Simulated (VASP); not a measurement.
Wanted: the native input for a VASP 6.6.1 run.

```
Task                   : single point
Functional             : LDA
Potentials or basis    : VASP PAW LDA potentials, release 64 (K_sv)
Cutoff                 : 520 eV
k mesh                 : 12 × 12 × 8
Occupations            : gaussian, width 0.15 eV
Spin                   : no spin polarisation
Dipole correction      : no
Further INCAR settings : ALGO = Fast; EDIFF = 1e-07; NBANDS = 16
```

The structure of K lies in POSCAR:

```
K
1.0
    2.4379623500     -4.0476104500      0.0000000000
    2.4379623500      4.0476104500      0.0000000000
    0.0000000000      0.0000000000      7.8117980100
K
2
Direct
    0.8206130200      0.1793869800      0.2500000000
    0.1793869800      0.8206130200      0.7500000000
```

One way to write it, as run:

INCAR

```
SYSTEM = K
PREC = Accurate
ENCUT = 520
EDIFF = 1E-7
ISMEAR = 0
SIGMA = 0.15
LREAL = .FALSE.
LASPH = .TRUE.
NELM = 80
ALGO = Fast
ISIF = 2
LWAVE = .FALSE.
LCHARG = .FALSE.
GGA = CA
NBANDS = 16
```

KPOINTS

```
Automatic mesh
0
G
  12 12 8
  0 0 0
```

Potentials or basis: VASP PAW LDA potentials, release 64 (K_sv).

The run is started by

```sh
$ cat potpaw_LDA.64/K_sv/POTCAR > POTCAR
$ mpirun -np 1 vasp_std > vasp.out
```

It gave:

| Item | Value |
| --- | --- |
| Pressure | -0.6 GPa |
| Band gap on the k mesh | zero (bands 9 and 10 overlap by 2.61 eV) |

It took 8.4 min on 1 thread of Intel(R) Xeon(R) Platinum 8259CL CPU @ 2.50GHz (Skylake/Cascade Lake) (shared host), peak memory 0.51 GiB.
